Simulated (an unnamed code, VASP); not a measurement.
# Two plane-wave programs on HO

```
O H
1.0
    14.00000    0.00000    0.00000
     0.00000   14.50000    0.00000
     0.00000    0.00000   15.00000
O H
2 2
Cartesian
  6.3533 7.5255 7.8669
  7.6224 7.5365 7.1384
  5.8225 6.9586 7.2754
  8.1775 7.0231 7.7559
```

Alike in both runs: functional PBE; dispersion D3(BJ); k mesh 1 × 1 × 1; occupations gaussian, width 0.005 eV; no spin polarisation.

The unnamed code relaxed the structure, and its values are those at the end. VASP's run is a single point on that final structure, the one shown.

```csv
,VASP,unnamed code
version,VASP 6.6.1,unnamed code
potentials or method,"VASP PAW PBE potentials, release 64 (O_h, H_h)","scalar-relativistic, plane waves, PAW"
plane-wave cutoff (eV),1000,420
valence electrons in the cell,14,14
```

VASP gave:

```
gap on the k mesh at the Fermi level (eV) : 4.96
rms of the force components (eV/Å)        : 0.011
```

Which values does the unnamed code return?

gap on the k mesh at the Fermi level (eV): 4.96; rms of the force components (eV/Å): 0.002.

Run times:

- unnamed code: 12 s of wall time on 4 threads of an AMD EPYC 9R45 (Zen 5), started by `dft run input.yaml --threads 4 --pin off --max-ram 11264MiB --backend cpu --events-out ev --progress --plain --runs-dir out`.

Each time is that of a single run on a shared host, so it is rough. The unnamed code's time covers its whole relaxation, of 7 steps. The unnamed code was a development build. These times show the scale of the cost.
